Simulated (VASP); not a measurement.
## Au: relaxation of cell and atoms with LDA

Au:

```
Au
1.0
     0.00000    2.02383    2.02383
     2.02383    0.00000    2.02383
     2.02383    2.02383    0.00000
Au
1
Direct
  0.00000 0.00000 0.00000
```

| Property | Result |
| --- | --- |
| Program | VASP 6.6.1 |
| Task | relaxation of cell and atoms |
| Functional | LDA |
| Potentials or basis | VASP PAW LDA potentials, release 64 (Au) |
| Cutoff | 500 eV |
| k mesh | 16 × 16 × 16 |
| Occupations | fermi-dirac, width 0.15 eV |
| Spin | no spin polarisation |
| Dipole correction | no |
| Further INCAR settings | ALGO = Normal; EDIFF = 1e-07; IBRION = 2; EDIFFG = -0.001; NSW = 80; ISIF = 3 |

The relaxed volume is 16.63 Å³/atom, the relaxed cell is a = 2.865 Å, b = 2.865 Å, c = 2.865 Å, α = 60.00°, β = 60.00°, γ = 60.00° and the space group after relaxing (to 0.1 Å) is Fm-3m (No. 225). The energy gained by relaxing is 0.1 meV/atom, the ionic steps are 10 and the pressure after relaxing is 0.0 GPa. The band gap on the k mesh is zero (an odd number of electrons rules out a gap without spin polarisation).

Final structure:
```
Au
1.0
     0.00000    2.02579    2.02579
     2.02579    0.00000    2.02579
     2.02579    2.02579    0.00000
Au
1
Direct
  0.00000 0.00000 0.00000
```

Levels at points of the mesh, in eV from the Fermi level:
| k point | band 4 | band 5 | band 6 | band 7 | band 8 | band 9 |
| --- | --- | --- | --- | --- | --- | --- |
| (0.00, 0.00, 0.00) | -4.85 | -3.25 | -3.25 | 14.44 | 18.54 | 18.54 |
| (0.50, 0.00, 0.00) | -1.99 | -1.99 | -1.13 | 3.18 | 13.91 | 17.20 |
| (0.50, 0.50, 0.00) | -1.65 | -1.65 | 0.89 | 5.94 | 9.98 | 9.98 |

Wall time 46 s on 1 thread of Intel(R) Xeon(R) Processor (Emerald Rapids), with other jobs on the host, peak memory 0.15 GiB.

Caveat: spin-orbit coupling is left out, which moves the levels of the heavy elements.
